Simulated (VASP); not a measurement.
# AgOF in VASP: single point with PBE

Aim: the single point of AgOF with PBE.

All numbers are computed with VASP 6.6.1; they aren't measurements. Logs are shortened: lines on timing, memory, paths and dates and some standing lists are left out, and cuts for length are marked.

## 1. The cell of the first run

The cell holds a sheet with vacuum, 3 atoms: a = 3.175 Å, b = 3.175 Å, c = 28.437 Å, α = 90.00°, β = 90.00°, γ = 120.00°.

## 2. Single point, PBE

The input, INCAR:

```
SYSTEM = AgOF
PREC     = Accurate       ! precision mode
ENCUT    = 520            ! plane-wave cutoff, eV
EDIFF    = 1E-6           ! SCF threshold, eV
ISMEAR   = 0              ! smearing method
SIGMA    = 0.1            ! smearing width, eV
LREAL    = .FALSE.        ! projectors in reciprocal space
LASPH    = .TRUE.         ! aspherical terms in the spheres
NELM     = 120            ! most SCF steps
ALGO     = Normal         ! electronic algorithm
ISIF     = 2              ! what is computed and relaxed
LWAVE    = .FALSE.        ! write WAVECAR
LCHARG   = .FALSE.        ! write CHGCAR
LDIPOL   = .TRUE.       
IDIPOL   = 3            
DIPOL    = 0.5 0.5 0.298
GGA      = PE             ! functional
NBANDS   = 19             ! bands
GGA_COMPAT= .FALSE.      
NELMDL   = -8
```

The input, KPOINTS:

```
regular mesh
0
G
  6 6 1
  0 0 0
```

The input, POSCAR:

```
AgOF
1.0
    3.1749319277      0.0000000000      0.0000000000
   -1.5874659639      2.7495717047      0.0000000000
    0.0000000000      0.0000000000     28.4370335600
Ag O F
1 1 1
Direct
    0.3333333333      0.6666666667      0.3020339391
    0.0000000000      0.0000000000      0.3401598328
    0.0000000000      0.0000000000      0.2526253011
```

Potentials or basis: VASP PAW PBE potentials, release 64 (Ag, O, F).

Command:

```sh
$ cat potpaw_PBE.64/Ag/POTCAR potpaw_PBE.64/O/POTCAR potpaw_PBE.64/F/POTCAR > POTCAR
$ mpirun -np 1 vasp_std > vasp.out
```

OUTCAR:

```text
SYSTEM = AgOF
   PREC = Accurate
   ENCUT = 520
   EDIFF = 1E-6
   ISMEAR = 0
   LREAL = .FALSE.
   LASPH = .TRUE.
   NELM = 120
   ISIF = 2
   GGA = PE
   NELMDL = -8

 ion  position               nearest neighbor table
   1  0.333  0.667  0.302-   2 2.13   2 2.13   2 2.13   3 2.31   3 2.31   3 2.31
   2  0.000  0.000  0.340-   1 2.13   1 2.13   1 2.13
   3  0.000  0.000  0.253-   1 2.31   1 2.31   1 2.31

  LATTYP: Found a hexagonal cell.
 ALAT       =     3.1749319277
 C/A-ratio  =     8.9567380365

  Lattice vectors:

 A1 = (   3.1749319277,   0.0000000000,   0.0000000000)
 A2 = (  -1.5874659639,   2.7495717047,   0.0000000000)
 A3 = (   0.0000000000,   0.0000000000,  28.4370335600)

Analysis of symmetry for initial positions (statically):
=====================================================================
 Subroutine PRICEL returns:
 Original cell was already a primitive cell.

 Routine SETGRP: Setting up the symmetry group for a
 hexagonal supercell.

 Subroutine GETGRP returns: Found  6 space group operations
 (whereof  6 operations were pure point group operations)
 out of a pool of 24 trial point group operations.

The static configuration has the point symmetry C_3v.

Analysis of symmetry for dynamics (positions and initial velocities):
=====================================================================
 Subroutine PRICEL returns:
 Original cell was already a primitive cell.

 Routine SETGRP: Setting up the symmetry group for a
 hexagonal supercell.

 Subroutine GETGRP returns: Found  6 space group operations
 (whereof  6 operations were pure point group operations)
 out of a pool of 24 trial point group operations.

The dynamic configuration has the point symmetry C_3v.

 Subroutine INISYM returns: Found  6 space group operations
 (whereof  6 operations are pure point group operations),
 and found     1 'primitive' translations

----------------------------------------------------------------------------------------

                                     Primitive cell

  volume of cell :     248.2469

  direct lattice vectors                    reciprocal lattice vectors
     3.174931928  0.000000000  0.000000000     0.314967383  0.181846503  0.000000000
    -1.587465964  2.749571705  0.000000000     0.000000000  0.363693007  0.000000000
[... 73 lines left out ...]
   IBRION =     -1    ionic relax: 0-MD 1-quasi-New 2-CG
   NFREE  =      0    steps in history (QN), initial steepest desc. (CG)
   ISIF   =      2    stress and relaxation
   ISYM   =      2    0-nonsym 1-usesym 2-fastsym
   POTIM  = 0.5000    time-step for ionic-motion
   TEBEG  =    0.0;   TEEND  =   0.0 temperature during run
   PSTRESS=    0.0 pullay stress
   NELECT =      24.0000    total number of electrons
   NUPDOWN=      -1.0000    fix difference up-down
   EMIN   =  10.00;   EMAX   =-10.00  energy-range for DOS
   EFERMI =   0.00;   METHOD = LEGACY
   ISMEAR =     0;   SIGMA  =   0.10  broadening in eV -4-tet -1-fermi 0-gaus
   EFERMI_NEDOS =   21; number of points for ismear=-14 and -15
   IALGO  =     38    algorithm
   IMIX   =      4    mixing-type and parameters
     AMIX     =   0.40;   BMIX     =  1.00
     AMIX_MAG =   1.60;   BMIX_MAG =  1.00
  volume/ion in A,a.u.               =      82.75       558.42
  Fermi-wavevector in a.u.,A,eV,Ry     =   0.751364  1.419873  7.681150  0.564549
  Thomas-Fermi vector in A             =   1.848329
   LORBIT       =      0    0 simple, 1 ext, 2 COOP (PROOUT), +10 PAW based schemes
   GGA     = PE    functional components
   LHFCALC =     F    Hartree Fock is set to
   AEXX    =    0.0000 exact exchange contribution
   IVDW    =     0    specifies the selected vdW correction
   LEPSILON=     F    determine dielectric tensor
   LRPA    =     F    only Hartree local field effects (RPA)
 non-spin polarized calculation
 Gauss-broadening in eV      SIGMA  =   0.10
  energy-cutoff  :      520.00
  volume of cell :      248.25
 maximum number of plane-waves:      6736
 NGX is ok and might be reduce to    24

 dipolmoment           0.000000      0.000000      0.029029 electrons x Angstroem

 number of electron      23.9999986 magnetization

 dipolmoment           0.000000      0.000000     -0.050089 electrons x Angstroem

 Free energy of the ion-electron system (eV)
  ---------------------------------------------------
  ext. energy  EPLUGINS =         0.00000000
  ---------------------------------------------------
  free energy    TOTEN  =        -9.43294235 eV

  energy without entropy =       -9.40075349  energy(sigma->0) =       -9.41684792

 E-fermi :  -6.8894     XC(G=0):  -2.0462

 val. band max:       -6.9281112674   @ k =   0.3333   0.3333   0.0000
 cond. band min:      -6.8186855640   @ k =   0.3333   0.3333   0.0000
 fundamental gap:      0.1094257034
 Fermi energy:        -6.8894178831

 k-point     1 :       0.0000    0.0000    0.0000
  band No.  band energies     occupation
      1     -27.9329      2.00000
      2     -24.2273      2.00000
      3     -12.1612      2.00000
      4     -11.9643      2.00000
      5     -11.9643      2.00000
      6     -10.8202      2.00000
[... 131 lines left out ...]
      6     -10.6717      2.00000
[... 11 lines left out ...]
     18       6.4477      0.00000
     19       7.3787      0.00000

------------------------ aborting loop because EDIFF is reached ----------------------------------------

 vacuum level on the upper side and lower side of the slab       (xc-potential included)        -0.678         0.342

  FORCE on cell =-STRESS in cart. coord.  units (eV):
  Direction    XX          YY          ZZ          XY          YZ          ZX
  --------------------------------------------------------------------------------------
  -------------------------------------------------------------------------------------
  Total        0.0089695      0.0089695     -0.0491469     -0.0000000      0.0000000     -0.0000000
  in kB        0.0578887      0.0578887     -0.3171926     -0.0000000      0.0000000     -0.0000000
  external PRESSURE =      -0.0671384 kB  Pullay stress =       0.0000000 kB

 VOLUME and BASIS-vectors are now :
 -----------------------------------------------------------------------------
  energy-cutoff  :      520.00
  volume of cell :      248.25
      direct lattice vectors                 reciprocal lattice vectors
     3.174931928  0.000000000  0.000000000     0.314967383  0.181846503  0.000000000
    -1.587465964  2.749571705  0.000000000     0.000000000  0.363693007  0.000000000
     0.000000000  0.000000000 28.437033560     0.000000000  0.000000000  0.035165412

 POSITION                                       TOTAL-FORCE (eV/Angst)
 -----------------------------------------------------------------------------------
     -0.00000      1.83305      8.58895        -0.000000      0.000000     -0.038371
      0.00000      0.00000      9.67314         0.000000     -0.000000      0.031797
      0.00000      0.00000      7.18391        -0.000000      0.000000      0.006573
 -----------------------------------------------------------------------------------
    total drift:                                0.000000      0.000000      0.000814

  FREE ENERGIE OF THE ION-ELECTRON SYSTEM (eV)
  ---------------------------------------------------
  free  energy   TOTEN  =        -9.4329423456 eV

  energy  without entropy=       -9.4007534906  energy(sigma->0) =       -9.41684792

 vacuum level on the upper side and lower side of the slab         1.030         2.071
```

OSZICAR:

```text
N       E                     dE             d eps       ncg     rms          rms(c)
DAV:   1     0.216196934869E+03    0.21620E+03   -0.90450E+03   266   0.943E+02
DAV:   2     0.111386364001E+02   -0.20506E+03   -0.19528E+03   391   0.218E+02
DAV:   3    -0.133675185845E+02   -0.24506E+02   -0.24131E+02   318   0.949E+01
[... 22 lines left out ...]
DAV:  26    -0.943293633104E+01   -0.49313E-05   -0.25281E-06   272   0.133E-02    0.289E-03
DAV:  27    -0.943293849919E+01   -0.21682E-05   -0.63922E-07   275   0.712E-03    0.164E-03
DAV:  28    -0.943294004977E+01   -0.15506E-05   -0.12504E-07   254   0.285E-03    0.489E-04
DAV:  29    -0.943294149524E+01   -0.14455E-05   -0.39717E-08   258   0.121E-03    0.409E-04
DAV:  30    -0.943294234557E+01   -0.85033E-06   -0.47063E-08   261   0.175E-03
   1 F= -.94329423E+01 E0= -.94168479E+01  d E =-.321889E-01
```

stdout:

```text
POSCAR found type information on POSCAR AgO F
 POSCAR found :  3 types and       3 ions
 scaLAPACK will be used
 LDA part: xc-table for (Slater+PW92), standard interpolation
 POSCAR, INCAR and KPOINTS ok, starting setup
 FFT: planning ... GRIDC
 FFT: planning ... GRID_SOFT
 FFT: planning ... GRID
 WAVECAR not read
 entering main loop
```

Run time: 80 s. Hardware: 1 thread of Intel Xeon 8481C, shared host; peak memory 0.35 GiB.

Results:

```
Free energy            : -9.4329 eV
Largest force          : 0.038 eV/Å
Band gap on the k mesh : zero (bands 12 and 13 overlap by 0.09 eV)
```

Forces on the atoms (eV/Å):
```
Ag   0.000  0.000 -0.038
O    0.000  0.000  0.032
F    0.000  0.000  0.007
```

Levels at points of the mesh, in eV from the Fermi level:
```
           k point  band 8  band 9  band 10  band 11  band 12  band 13  band 14  band 15  band 16  band 17
(0.00, 0.00, 0.00)   -2.24   -1.15    -1.15    -0.75     0.16     0.16     3.35     7.34     8.18     8.49
(0.50, 0.00, 0.00)   -2.87   -2.21    -1.77    -1.41    -0.22     0.13     8.22     8.73    11.58    12.32
```

Caveat: the k points lie up to 0.38 Å⁻¹ apart.

The gap in the log of VASP goes by the Fermi energy; the results here count the filled bands.